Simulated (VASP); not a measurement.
A run of VASP 6.6.1 is set up as follows.

Contents of INCAR:

```
SYSTEM = Co
PREC = Accurate
ENCUT = 520
EDIFF = 1E-6
ISMEAR = -1
SIGMA = 0.1
LREAL = .False.
LASPH = .True.
NELM = 80
ALGO = Normal
ISIF = 2
LWAVE = .False.
LCHARG = .True.
GGA = PE
LELF = .True.
LVHAR = .True.
NBANDS = 10
```

The input KPOINTS:

```
Automatic mesh
0
Gamma
  15 15 15
  0 0 0
```

POSCAR

```
Co
1.0
    2.3728361693      0.0000000000      0.0000000000
    0.0000000000      2.3728361693      0.0000000000
    0.0000000000      0.0000000000      2.3728361693
Co
1
Direct
    0.0000000000      0.0000000000      0.0000000000
```

Potentials or basis: VASP PAW PBE potentials, release 64 (Co).

The run is started by

```sh
$ cat potpaw_PBE.64/Co/POTCAR > POTCAR
$ mpirun -np 1 vasp_std > vasp.out
```

Q: Estimate the pressure.

A: -15.9 GPa.

Caveat: the run has no spin polarisation. Spin polarisation is off, so any magnetic state and its effect on volume and gap are missing.

Timing: the PBE single point behind this took 20 s on one MPI rank of Intel Xeon 8259CL. The host was shared with other jobs, which can slow a run.
